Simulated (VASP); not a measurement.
# Al2O3 (R-3c) in VASP: single point with PBE

Aim: the single point of Al2O3 with PBE.

All numbers are computed with VASP 6.6.1; they aren't measurements. Logs are shortened: lines on timing, memory, paths and dates and some standing lists are left out, and cuts for length are marked.

**1. The cell of the first run**

The structure is trigonal, space group R-3c (No. 167). Conventional cell: a = 4.808 Å, b = 4.808 Å, c = 13.122 Å, α = 90.00°, β = 90.00°, γ = 120.00°. Al (site symmetry 3) has 6 O at 1.87 to 1.99 Å within 2.5 Å. O (site symmetry 2) has 4 Al at 1.87 to 1.99 Å and 12 O at 2.55 to 2.90 Å within 2.9 Å.

**2. Single point, PBE**

Contents of INCAR:

```
SYSTEM = Al2O3
PREC = Accurate
ENCUT = 600
EDIFF = 1E-6
ISMEAR = 0
SIGMA = 0.02
LREAL = .False.
LASPH = .True.
NELM = 120
ALGO = Normal
ISIF = 2
LWAVE = .False.
LCHARG = .False.
GGA = PE
NBANDS = 35
GGA_COMPAT = .False.
```

Contents of KPOINTS:

```
regular mesh
0
Gamma
  6 6 6
  0 0 0
```

Contents of POSCAR:

```
Al2O3
1.0
    2.4040090780      1.3879552715      4.3738397670
   -2.4040090780      1.3879552715      4.3738397670
    0.0000000000     -2.7759105934      4.3738397510
Al O
4 6
Direct
    0.3521261011      0.3521261011      0.3521261011
    0.1478738989      0.1478738989      0.1478738989
    0.6478738989      0.6478738989      0.6478738989
    0.8521261011      0.8521261011      0.8521261011
    0.5561560010      0.9438439990      0.2500000000
    0.2500000000      0.5561560010      0.9438439990
    0.9438439990      0.2500000000      0.5561560010
    0.4438439990      0.0561560010      0.7500000000
    0.7500000000      0.4438439990      0.0561560010
    0.0561560010      0.7500000000      0.4438439990
```

Potentials or basis: VASP PAW PBE potentials, release 64 (Al, O).

The run is started by

```console
> cat potpaw_PBE.64/Al/POTCAR potpaw_PBE.64/O/POTCAR > POTCAR
> mpirun -np 1 vasp_std > vasp.out
```

OUTCAR:

```text
SYSTEM = Al2O3
   PREC = Accurate
   ENCUT = 600
   EDIFF = 1E-6
   ISMEAR = 0
   LREAL = .False.
   LASPH = .True.
   NELM = 120
   ISIF = 2
   GGA = PE

 ion  position               nearest neighbor table
   1  0.352  0.352  0.352-   9 1.87   8 1.87  10 1.87   6 1.99   7 1.99   5 1.99   2 2.68   3 2.82
                             3 2.82   3 2.82   2 3.25   2 3.25   2 3.25
   2  0.148  0.148  0.148-  10 1.87   8 1.87   9 1.87   7 1.99   6 1.99   5 1.99   1 2.68   4 2.82
                             4 2.82   4 2.82   1 3.25   1 3.25   1 3.25
   3  0.648  0.648  0.648-   6 1.87   5 1.87   7 1.87   9 1.99  10 1.99   8 1.99   4 2.68   1 2.82
                             1 2.82   1 2.82   4 3.25   4 3.25   4 3.25
   4  0.852  0.852  0.852-   7 1.87   5 1.87   6 1.87  10 1.99   9 1.99   8 1.99   3 2.68   2 2.82
                             2 2.82   2 2.82   3 3.25   3 3.25   3 3.25
   5  0.556  0.944  0.250-   3 1.87   4 1.87   1 1.99   2 1.99
   6  0.250  0.556  0.944-   3 1.87   4 1.87   1 1.99   2 1.99
   7  0.944  0.250  0.556-   4 1.87   3 1.87   2 1.99   1 1.99
   8  0.444  0.056  0.750-   1 1.87   2 1.87   3 1.99   4 1.99
   9  0.750  0.444  0.056-   1 1.87   2 1.87   3 1.99   4 1.99
  10  0.056  0.750  0.444-   2 1.87   1 1.87   4 1.99   3 1.99

  LATTYP: Found a trigonal (rhomboedric) cell.
 ALAT       =     5.1803623223
 COS(alpha) =     0.5692929999

  Lattice vectors:

 A1 = (   2.4040090780,   1.3879552715,   4.3738397670)
 A2 = (  -2.4040090780,   1.3879552715,   4.3738397670)
 A3 = (   0.0000000000,  -2.7759105934,   4.3738397510)

Analysis of symmetry for initial positions (statically):
=====================================================================
 Subroutine PRICEL returns:
 Original cell was already a primitive cell.

 Routine SETGRP: Setting up the symmetry group for a
 trigonal (rhombohedral) supercell.

 Subroutine GETGRP returns: Found 12 space group operations
 (whereof  6 operations were pure point group operations)
 out of a pool of 12 trial point group operations.

The static configuration has the point symmetry S_6 .
 The point group associated with its full space group is D_3d.

Analysis of symmetry for dynamics (positions and initial velocities):
=====================================================================
 Subroutine PRICEL returns:
 Original cell was already a primitive cell.

 Routine SETGRP: Setting up the symmetry group for a
 trigonal (rhombohedral) supercell.

 Subroutine GETGRP returns: Found 12 space group operations
 (whereof  6 operations were pure point group operations)
 out of a pool of 12 trial point group operations.

The dynamic configuration has the point symmetry S_6 .
 The point group associated with its full space group is D_3d.

 Subroutine INISYM returns: Found 12 space group operations
 (whereof  6 operations are pure point group operations),
 and found     1 'primitive' translations

----------------------------------------------------------------------------------------

                                     Primitive cell

  volume of cell :      87.5640

  direct lattice vectors                    reciprocal lattice vectors
     2.404009078  1.387955272  4.373839767     0.207985903  0.120080717  0.076210688
    -2.404009078  1.387955272  4.373839767    -0.207985903  0.120080717  0.076210688
     0.000000000 -2.775910593  4.373839751     0.000000000 -0.240161435  0.076210686

  length of vectors
     5.180362322  5.180362322  5.180362322     0.251963457  0.251963457  0.251963457

  position of ions in fractional coordinates (direct lattice)
     0.352126101  0.352126101  0.352126101
     0.147873899  0.147873899  0.147873899
     0.647873899  0.647873899  0.647873899
     0.852126101  0.852126101  0.852126101
     0.556156001  0.943843999  0.250000000
     0.250000000  0.556156001  0.943843999
     0.943843999  0.250000000  0.556156001
     0.443843999  0.056156001  0.750000000
     0.750000000  0.443843999  0.056156001
     0.056156001  0.750000000  0.443843999

  ion indices of the primitive-cell ions
   primitive index   ion index
                 1           1
                 2           2
                 3           3
                 4           4
                 5           5
                 6           6
                 7           7
                 8           8
                 9           9
                10          10

----------------------------------------------------------------------------------------

 KPOINTS: regular mesh

Automatic generation of k-mesh.
 Grid dimensions read from file:
 generate k-points for:    6    6    6

 Generating k-lattice:

  Cartesian coordinates                     Fractional coordinates (reciprocal lattice)
     0.034664317  0.020013453  0.012701781     0.166666667 -0.000000000  0.000000000
    -0.034664317  0.020013453  0.012701781    -0.000000000  0.166666667  0.000000000
     0.000000000 -0.040026906  0.012701781     0.000000000  0.000000000  0.166666667

  Length of vectors
     0.041993909  0.041993909  0.041993909

  Shift w.r.t. Gamma in fractional coordinates (k-lattice)
     0.000000000  0.000000000  0.000000000

 Subroutine IBZKPT returns following result:
 ===========================================

 Found     32 irreducible k-points:

 Following reciprocal coordinates:
            Coordinates               Weight
  0.000000  0.000000  0.000000      1.000000
  0.166667 -0.000000  0.000000      6.000000
  0.333333  0.000000 -0.000000      6.000000
  0.500000  0.000000  0.000000      3.000000
  0.166667  0.166667  0.000000      6.000000
  0.333333  0.166667  0.000000     12.000000
[... 16 lines left out ...]
  0.500000  0.500000  0.166667      6.000000
 -0.333333  0.500000  0.166667     12.000000
 [... further k-points ...]
   k-points           NKPTS =     32   k-points in BZ     NKDIM =     32   number of bands    NBANDS=     35
   number of dos      NEDOS =    301   number of ions     NIONS =     10
   total plane-waves  NPLWV =  74088
   dimension x,y,z NGX =    42 NGY =   42 NGZ =   42
   dimension x,y,z NGXF=    84 NGYF=   84 NGZF=   84
   ions per type =               4   6
   NGX,Y,Z   is equivalent  to a cutoff of  13.48, 13.48, 13.48 a.u.
   NGXF,Y,Z  is equivalent  to a cutoff of  26.96, 26.96, 26.96 a.u.
 SYSTEM =  Al2O3
   PREC   = accura    normal or accurate (medium, high low for compatibility)
   ISTART =      0    job   : 0-new  1-cont  2-samecut
   ICHARG =      2    charge: 1-file 2-atom 10-const
   ISPIN  =      1    spin polarized calculation?
   LNONCOLLINEAR =      F non collinear calculations
   LSORBIT =      F    spin-orbit coupling
   LASPH  =      T    aspherical Exc in radial PAW
   ENCUT  =  600.0 eV  44.10 Ry    6.64 a.u.  10.35 10.35 10.35*2*pi/ulx,y,z
   NELM   =    120;   NELMIN=  2; NELMDL= -5     # of ELM steps
   EDIFF  = 0.1E-05   stopping-criterion for ELM
   LREAL  =      F    real-space projection
   EDIFFG = 0.1E-04   stopping-criterion for IOM
   NSW    =      0    number of steps for IOM
   IBRION =     -1    ionic relax: 0-MD 1-quasi-New 2-CG
   NFREE  =      0    steps in history (QN), initial steepest desc. (CG)
   ISIF   =      2    stress and relaxation
   ISYM   =      2    0-nonsym 1-usesym 2-fastsym
   POTIM  = 0.5000    time-step for ionic-motion
   TEBEG  =    0.0;   TEEND  =   0.0 temperature during run
   PSTRESS=    0.0 pullay stress
   NELECT =      48.0000    total number of electrons
   NUPDOWN=      -1.0000    fix difference up-down
   EMIN   =  10.00;   EMAX   =-10.00  energy-range for DOS
   EFERMI =   0.00;   METHOD = LEGACY
   ISMEAR =     0;   SIGMA  =   0.02  broadening in eV -4-tet -1-fermi 0-gaus
   EFERMI_NEDOS =   21; number of points for ismear=-14 and -15
   IALGO  =     38    algorithm
   IMIX   =      4    mixing-type and parameters
     AMIX     =   0.40;   BMIX     =  1.00
     AMIX_MAG =   1.60;   BMIX_MAG =  1.00
  volume/ion in A,a.u.               =       8.76        59.09
  Fermi-wavevector in a.u.,A,eV,Ry     =   1.339821  2.531894 24.424083  1.795119
  Thomas-Fermi vector in A             =   2.468182
   LORBIT       =      0    0 simple, 1 ext, 2 COOP (PROOUT), +10 PAW based schemes
   GGA     = PE    functional components
   LHFCALC =     F    Hartree Fock is set to
   AEXX    =    0.0000 exact exchange contribution
   IVDW    =     0    specifies the selected vdW correction
   LEPSILON=     F    determine dielectric tensor
   LRPA    =     F    only Hartree local field effects (RPA)
 non-spin polarized calculation
 Gauss-broadening in eV      SIGMA  =   0.02
  energy-cutoff  :      600.00
  volume of cell :       87.56
 maximum number of plane-waves:      2964
 NGX is ok and might be reduce to    42

 number of electron      47.9999999 magnetization

 Free energy of the ion-electron system (eV)
  ---------------------------------------------------
  ext. energy  EPLUGINS =         0.00000000
  ---------------------------------------------------
  free energy    TOTEN  =       -74.83227893 eV

  energy without entropy =      -74.83227893  energy(sigma->0) =      -74.83227893

 E-fermi :   5.9480     XC(G=0): -11.5399

 val. band max:        5.8013141084   @ k =   0.0000   0.0000   0.0000
 cond. band min:      11.6559769279   @ k =   0.0000   0.0000   0.0000
 fundamental gap:      5.8546628195
 Fermi energy:         5.9480389787

 k-point     1 :       0.0000    0.0000    0.0000
  band No.  band energies     occupation
      1     -13.2139      2.00000
      2     -10.9922      2.00000
      3     -10.7289      2.00000
      4     -10.7289      2.00000
      5     -10.4224      2.00000
      6     -10.4224      2.00000
[... 27 lines left out ...]
     34      18.9523      0.00000
     35      20.1814      0.00000
[... 843 lines left out ...]
      5     -10.6015      2.00000
      6     -10.4040      2.00000
[... 27 lines left out ...]
     34      19.0100      0.00000
     35      19.1144      0.00000

 [... further k-points ...]

------------------------ aborting loop because EDIFF is reached ----------------------------------------

  FORCE on cell =-STRESS in cart. coord.  units (eV):
  Direction    XX          YY          ZZ          XY          YZ          ZX
  --------------------------------------------------------------------------------------
  -------------------------------------------------------------------------------------
  Total       -0.1986540     -0.1986540     -0.2080693     -0.0000000      0.0000000     -0.0000000
  in kB       -3.6348137     -3.6348137     -3.8070885     -0.0000000      0.0000000     -0.0000000
  external PRESSURE =      -3.6922386 kB  Pullay stress =       0.0000000 kB

 VOLUME and BASIS-vectors are now :
 -----------------------------------------------------------------------------
  energy-cutoff  :      600.00
  volume of cell :       87.56
      direct lattice vectors                 reciprocal lattice vectors
     2.404009078  1.387955272  4.373839767     0.207985903  0.120080717  0.076210688
    -2.404009078  1.387955272  4.373839767    -0.207985903  0.120080717  0.076210688
     0.000000000 -2.775910593  4.373839751     0.000000000 -0.240161435  0.076210686

 POSITION                                       TOTAL-FORCE (eV/Angst)
 -----------------------------------------------------------------------------------
      0.00000     -0.00000      4.62043         0.000000     -0.000000      0.007577
      0.00000     -0.00000      1.94033         0.000000      0.000000     -0.007577
      0.00000     -0.00000      8.50109         0.000000      0.000000     -0.007577
      0.00000     -0.00000     11.18119         0.000000     -0.000000      0.007577
     -0.93201      1.38796      7.65422         0.000964     -0.000000      0.000000
     -0.73600     -1.50112      7.65422        -0.000482      0.000835      0.000000
      1.66801      0.11316      7.65422        -0.000482     -0.000835     -0.000000
      0.93201     -1.38796      5.46730        -0.000964     -0.000000     -0.000000
      0.73600      1.50112      5.46730         0.000482     -0.000835     -0.000000
     -1.66801     -0.11316      5.46730         0.000482      0.000835      0.000000
 -----------------------------------------------------------------------------------
    total drift:                               -0.000000      0.000000     -0.000000

  FREE ENERGIE OF THE ION-ELECTRON SYSTEM (eV)
  ---------------------------------------------------
  free  energy   TOTEN  =       -74.8322789314 eV

  energy  without entropy=      -74.8322789314  energy(sigma->0) =      -74.83227893
```

Wall time 4 min (1 thread of Intel Xeon 8481C, shared host); peak memory 0.29 GiB.

Results:

| Quantity | Value |
| --- | --- |
| Free energy | -74.8323 eV |
| Pressure | -0.4 GPa |
| Largest force | 0.008 eV/Å |
| Band gap on the k mesh | 5.85 eV |

Forces on the atoms (eV/Å):
```
Al   0.000  0.000  0.008
Al   0.000  0.000 -0.008
Al   0.000  0.000 -0.008
Al   0.000  0.000  0.008
O    0.001  0.000  0.000
O    0.000  0.001  0.000
O    0.000 -0.001  0.000
O   -0.001  0.000  0.000
O    0.000 -0.001  0.000
O    0.000  0.001  0.000
```
